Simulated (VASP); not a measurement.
# SmNb (P4/nmm) in VASP: notebook

SmNb is run at these levels: PBE; tasks: single point.

Everything below comes from runs of VASP 6.6.1. Logs are shortened: lines on timing, memory, paths and dates and some standing lists are left out, and cuts for length are marked.

## Step 1: The cell of the first run

Symmetry: P4/nmm, No. 129, tetragonal system. The conventional cell has a = 3.582 Å, b = 3.582 Å, c = 8.748 Å, α = 90.00°, β = 90.00°, γ = 90.00°. Within 4.3 Å of Sm (site symmetry 4mm) lie 5 Nb at 3.26 to 3.32 Å and 8 Sm at 3.58 to 4.23 Å. Nb (site symmetry 4mm) has 8 Nb at 2.83 to 3.58 Å and 5 Sm at 3.26 to 3.32 Å within 3.7 Å.

## Step 2: Single point, PBE (28.06 Å³/atom)

Contents of INCAR:

```
SYSTEM = SmNb
PREC = Accurate ; ENCUT = 500
EDIFF = 1E-6 ; ISMEAR = 0
SIGMA = 0.1 ; LREAL = .FALSE.
LASPH = .TRUE. ; NELM = 200
ALGO = Normal ; ISIF = 2
LWAVE = .FALSE. ; LCHARG = .TRUE.
GGA = PE ; LELF = .TRUE.
LVHAR = .TRUE. ; NBANDS = 32
GGA_COMPAT = .FALSE. ; LMAXMIX = 6
```

Contents of KPOINTS:

```
Automatic mesh
0
G
  10 10 6
  0 0 0
```

Contents of POSCAR:

```
SmNb
1.0
    3.5820273757      0.0000000000      0.0000000000
    0.0000000000      3.5820273757      0.0000000000
    0.0000000000      0.0000000000      8.7480465734
Sm Nb
2 2
Direct
    0.5000000000      0.0000000000      0.8065412020
    0.0000000000      0.5000000000      0.1934587980
    0.5000000000      0.0000000000      0.4273724215
    0.0000000000      0.5000000000      0.5726275785
```

Potentials or basis: VASP PAW PBE potentials, release 64 (Sm_3, Nb_sv), 4f in core.

On the command line:

```bash
$ cat potpaw_PBE.64/Sm_3/POTCAR potpaw_PBE.64/Nb_sv/POTCAR > POTCAR
$ mpirun -np 1 vasp_std > vasp.out
```

OUTCAR:

```text
SYSTEM = SmNb
   PREC = Accurate
   ENCUT = 500
   EDIFF = 1E-6
   ISMEAR = 0
   LREAL = .FALSE.
   LASPH = .TRUE.
   NELM = 200
   ISIF = 2
   GGA = PE

 ion  position               nearest neighbor table
   1  0.500  0.000  0.807-   4 3.26   4 3.26   4 3.26   4 3.26   3 3.32
   2  0.000  0.500  0.193-   3 3.26   3 3.26   3 3.26   3 3.26   4 3.32
   3  0.500  0.000  0.427-   4 2.83   4 2.83   4 2.83   4 2.83   2 3.26   2 3.26   2 3.26   2 3.26
                             1 3.32
   4  0.000  0.500  0.573-   3 2.83   3 2.83   3 2.83   3 2.83   1 3.26   1 3.26   1 3.26   1 3.26
                             2 3.32

  LATTYP: Found a simple tetragonal cell.
 ALAT       =     3.5820273757
 C/A-ratio  =     2.4422053926

  Lattice vectors:

 A1 = (   3.5820273757,   0.0000000000,   0.0000000000)
 A2 = (   0.0000000000,   3.5820273757,   0.0000000000)
 A3 = (   0.0000000000,   0.0000000000,   8.7480465734)

Analysis of symmetry for initial positions (statically):
=====================================================================
 Subroutine PRICEL returns:
 Original cell was already a primitive cell.

 Routine SETGRP: Setting up the symmetry group for a
 simple tetragonal supercell.

 Subroutine GETGRP returns: Found 16 space group operations
 (whereof  8 operations were pure point group operations)
 out of a pool of 16 trial point group operations.

The static configuration has the point symmetry D_2d.
 The point group associated with its full space group is D_4h.

Analysis of symmetry for dynamics (positions and initial velocities):
=====================================================================
 Subroutine PRICEL returns:
 Original cell was already a primitive cell.

 Routine SETGRP: Setting up the symmetry group for a
 simple tetragonal supercell.

 Subroutine GETGRP returns: Found 16 space group operations
 (whereof  8 operations were pure point group operations)
 out of a pool of 16 trial point group operations.

The dynamic configuration has the point symmetry D_2d.
 The point group associated with its full space group is D_4h.

 Subroutine INISYM returns: Found 16 space group operations
 (whereof  8 operations are pure point group operations),
 and found     1 'primitive' translations

----------------------------------------------------------------------------------------

                                     Primitive cell

  volume of cell :     112.2455

  direct lattice vectors                    reciprocal lattice vectors
     3.582027376  0.000000000  0.000000000     0.279171512  0.000000000  0.000000000
     0.000000000  3.582027376  0.000000000     0.000000000  0.279171512  0.000000000
     0.000000000  0.000000000  8.748046573     0.000000000  0.000000000  0.114311234

  length of vectors
     3.582027376  3.582027376  8.748046573     0.279171512  0.279171512  0.114311234

  position of ions in fractional coordinates (direct lattice)
     0.500000000  0.000000000  0.806541202
     0.000000000  0.500000000  0.193458798
     0.500000000  0.000000000  0.427372422
     0.000000000  0.500000000  0.572627578

  ion indices of the primitive-cell ions
   primitive index   ion index
                 1           1
                 2           2
                 3           3
                 4           4

----------------------------------------------------------------------------------------

 KPOINTS: Automatic mesh

Automatic generation of k-mesh.
 Grid dimensions read from file:
 generate k-points for:   10   10    6

 Generating k-lattice:

  Cartesian coordinates                     Fractional coordinates (reciprocal lattice)
     0.027917151  0.000000000  0.000000000     0.100000000  0.000000000  0.000000000
     0.000000000  0.027917151  0.000000000     0.000000000  0.100000000  0.000000000
     0.000000000  0.000000000  0.019051872     0.000000000  0.000000000  0.166666667

  Length of vectors
     0.027917151  0.027917151  0.019051872

  Shift w.r.t. Gamma in fractional coordinates (k-lattice)
     0.000000000  0.000000000  0.000000000

 Subroutine IBZKPT returns following result:
 ===========================================

 Found     84 irreducible k-points:

 Following reciprocal coordinates:
            Coordinates               Weight
  0.000000  0.000000  0.000000      1.000000
  0.100000  0.000000  0.000000      4.000000
  0.200000  0.000000  0.000000      4.000000
  0.300000  0.000000  0.000000      4.000000
  0.400000  0.000000  0.000000      4.000000
  0.500000  0.000000  0.000000      2.000000
[... 16 lines left out ...]
  0.100000  0.000000  0.166667      8.000000
  0.200000  0.000000  0.166667      8.000000
 [... further k-points ...]
   k-points           NKPTS =     84   k-points in BZ     NKDIM =     84   number of bands    NBANDS=     32
   number of dos      NEDOS =    301   number of ions     NIONS =      4
   total plane-waves  NPLWV =  50176
   dimension x,y,z NGX =    28 NGY =   28 NGZ =   64
   dimension x,y,z NGXF=    56 NGYF=   56 NGZF=  128
   ions per type =               2   2
   NGX,Y,Z   is equivalent  to a cutoff of  13.00, 13.00, 12.16 a.u.
   NGXF,Y,Z  is equivalent  to a cutoff of  25.99, 25.99, 24.32 a.u.
 SYSTEM =  SmNb
   PREC   = accura    normal or accurate (medium, high low for compatibility)
   ISTART =      0    job   : 0-new  1-cont  2-samecut
   ICHARG =      2    charge: 1-file 2-atom 10-const
   ISPIN  =      1    spin polarized calculation?
   LNONCOLLINEAR =      F non collinear calculations
   LSORBIT =      F    spin-orbit coupling
   LASPH  =      T    aspherical Exc in radial PAW
   ENCUT  =  500.0 eV  36.75 Ry    6.06 a.u.   6.53  6.53 15.95*2*pi/ulx,y,z
   NELM   =    200;   NELMIN=  2; NELMDL= -5     # of ELM steps
   EDIFF  = 0.1E-05   stopping-criterion for ELM
   LREAL  =      F    real-space projection
   EDIFFG = 0.1E-04   stopping-criterion for IOM
   NSW    =      0    number of steps for IOM
   IBRION =     -1    ionic relax: 0-MD 1-quasi-New 2-CG
   NFREE  =      0    steps in history (QN), initial steepest desc. (CG)
   ISIF   =      2    stress and relaxation
   ISYM   =      2    0-nonsym 1-usesym 2-fastsym
   POTIM  = 0.5000    time-step for ionic-motion
   TEBEG  =    0.0;   TEEND  =   0.0 temperature during run
   PSTRESS=    0.0 pullay stress
   NELECT =      48.0000    total number of electrons
   NUPDOWN=      -1.0000    fix difference up-down
   EMIN   =  10.00;   EMAX   =-10.00  energy-range for DOS
   EFERMI =   0.00;   METHOD = LEGACY
   ISMEAR =     0;   SIGMA  =   0.10  broadening in eV -4-tet -1-fermi 0-gaus
   EFERMI_NEDOS =   21; number of points for ismear=-14 and -15
   IALGO  =     38    algorithm
   IMIX   =      4    mixing-type and parameters
     AMIX     =   0.40;   BMIX     =  1.00
     AMIX_MAG =   1.60;   BMIX_MAG =  1.00
  volume/ion in A,a.u.               =      28.06       189.37
  Fermi-wavevector in a.u.,A,eV,Ry     =   1.233386  2.330761 20.697734  1.521241
  Thomas-Fermi vector in A             =   2.368118
   LORBIT       =      0    0 simple, 1 ext, 2 COOP (PROOUT), +10 PAW based schemes
   GGA     = PE    functional components
   LHFCALC =     F    Hartree Fock is set to
   AEXX    =    0.0000 exact exchange contribution
   IVDW    =     0    specifies the selected vdW correction
   LEPSILON=     F    determine dielectric tensor
   LRPA    =     F    only Hartree local field effects (RPA)
 non-spin polarized calculation
 Gauss-broadening in eV      SIGMA  =   0.10
  energy-cutoff  :      500.00
  volume of cell :      112.25
 maximum number of plane-waves:      2888
 NGX is ok and might be reduce to    28

 number of electron      47.9999997 magnetization

 Free energy of the ion-electron system (eV)
  ---------------------------------------------------
  ext. energy  EPLUGINS =         0.00000000
  ---------------------------------------------------
  free energy    TOTEN  =       -28.83747235 eV

  energy without entropy =      -28.80796134  energy(sigma->0) =      -28.82271685

 E-fermi :   5.3017     XC(G=0): -10.3065

 val. band max:        5.2911718310   @ k =   0.3000   0.1000   0.3333
 cond. band min:       5.3122406525   @ k =   0.4000   0.4000   0.3333
 fundamental gap:      0.0210688215
 Fermi energy:         5.3017478852

 k-point     1 :       0.0000    0.0000    0.0000
  band No.  band energies     occupation
      1     -49.3123      2.00000
      2     -49.0852      2.00000
      3     -35.7437      2.00000
      4     -35.7366      2.00000
      5     -25.5078      2.00000
      6     -25.5078      2.00000
[... 24 lines left out ...]
     31       8.0793      0.00000
     32       8.0916      0.00000

 k-point     2 :       0.1000    0.0000    0.0000
  band No.  band energies     occupation
      1     -49.3062      2.00000
      2     -49.0902      2.00000
      3     -35.7401      2.00000
      4     -35.7334      2.00000
      5     -25.5332      2.00000
      6     -25.4919      2.00000
[... 24 lines left out ...]
     31       7.7594      0.00000
     32       7.7912      0.00000

 k-point     3 :       0.2000    0.0000    0.0000
  band No.  band energies     occupation
      1     -49.2887      2.00000
      2     -49.1049      2.00000
      3     -35.7306      2.00000
      4     -35.7249      2.00000
      5     -25.5822      2.00000
      6     -25.4827      2.00000
[... 24 lines left out ...]
     31       7.6173      0.00000
     32       7.8319      0.00000

 k-point     4 :       0.3000    0.0000    0.0000
  band No.  band energies     occupation
      1     -49.2618      2.00000
      2     -49.1282      2.00000
      3     -35.7186      2.00000
      4     -35.7145      2.00000
      5     -25.6216      2.00000
      6     -25.5292      2.00000
[... 24 lines left out ...]
     31       7.5952      0.00000
     32       8.0382      0.00000

 k-point     5 :       0.4000    0.0000    0.0000
  band No.  band energies     occupation
      1     -49.2287      2.00000
      2     -49.1585      2.00000
      3     -35.7086      2.00000
      4     -35.7064      2.00000
      5     -25.6355      2.00000
      6     -25.5801      2.00000
[... 584 lines left out ...]
     31       8.2451      0.00000
     32       8.2451      0.00000

 k-point    22 :       0.0000    0.0000    0.1667
  band No.  band energies     occupation
      1     -49.3123      2.00000
      2     -49.0852      2.00000
      3     -35.7439      2.00000
      4     -35.7364      2.00000
      5     -25.5078      2.00000
      6     -25.5078      2.00000
[... 24 lines left out ...]
     31       8.0203      0.00000
     32       8.2229      0.00000

 k-point    23 :       0.1000    0.0000    0.1667
  band No.  band energies     occupation
      1     -49.3062      2.00000
      2     -49.0902      2.00000
      3     -35.7403      2.00000
      4     -35.7331      2.00000
      5     -25.5332      2.00000
      6     -25.4919      2.00000
[... 24 lines left out ...]
     31       7.8923      0.00000
     32       7.9966      0.00000

 k-point    24 :       0.2000    0.0000    0.1667
  band No.  band energies     occupation
      1     -49.2887      2.00000
      2     -49.1049      2.00000
      3     -35.7308      2.00000
      4     -35.7246      2.00000
      5     -25.5822      2.00000
      6     -25.4827      2.00000
[... 24 lines left out ...]
     31       7.6735      0.00000
     32       7.9422      0.00000

 [... further k-points ...]
[... 5 lines left out ...]
  --------------------------------------------------------------------------------------
  -------------------------------------------------------------------------------------
  Total       -2.2307279     -2.2307279     -2.2097717      0.0000000     -0.0000000      0.0000000
  in kB      -31.8411163    -31.8411163    -31.5419904      0.0000000     -0.0000000      0.0000000
  external PRESSURE =     -31.7414077 kB  Pullay stress =       0.0000000 kB

 VOLUME and BASIS-vectors are now :
 -----------------------------------------------------------------------------
  energy-cutoff  :      500.00
  volume of cell :      112.25
      direct lattice vectors                 reciprocal lattice vectors
     3.582027376  0.000000000  0.000000000     0.279171512  0.000000000  0.000000000
     0.000000000  3.582027376  0.000000000     0.000000000  0.279171512  0.000000000
     0.000000000  0.000000000  8.748046573     0.000000000  0.000000000  0.114311234

 POSITION                                       TOTAL-FORCE (eV/Angst)
 -----------------------------------------------------------------------------------
      1.79101      0.00000      7.05566         0.000000      0.000000      0.017850
      0.00000      1.79101      1.69239         0.000000      0.000000     -0.017850
      1.79101      0.00000      3.73867        -0.000000      0.000000      0.026419
      0.00000      1.79101      5.00937         0.000000     -0.000000     -0.026419
 -----------------------------------------------------------------------------------
    total drift:                                0.000000      0.000000     -0.000000

  FREE ENERGIE OF THE ION-ELECTRON SYSTEM (eV)
  ---------------------------------------------------
  free  energy   TOTEN  =       -28.8374723534 eV

  energy  without entropy=      -28.8079613441  energy(sigma->0) =      -28.82271685
```

Run time: 1.9 min. Hardware: 1 thread of Intel Xeon 6975P-C (Granite Rapids), shared host; peak memory 0.38 GiB.

What came out:

| Item | Value |
| --- | --- |
| Free energy | -28.8375 eV |
| Pressure | -3.2 GPa |
| Largest force | 0.026 eV/Å |
| Band gap on the k mesh | zero (bands 24 and 25 overlap by 0.97 eV) |

Forces in eV/Å, atoms in the order of the input:
```
Sm   0.000  0.000  0.018
Sm   0.000  0.000 -0.018
Nb   0.000  0.000  0.026
Nb   0.000  0.000 -0.026
```

Caveat: the cell stands under tension; spin-orbit coupling is left out, which moves the levels of the heavy elements; the 4f electrons are frozen in the core, so they carry no moment and show no levels. Spin polarisation is off, so any magnetic state and its effect on volume and gap are missing.

(Part 1 of 2 ends here.)

The gap in the log of VASP goes by the Fermi energy; the results here count the filled bands.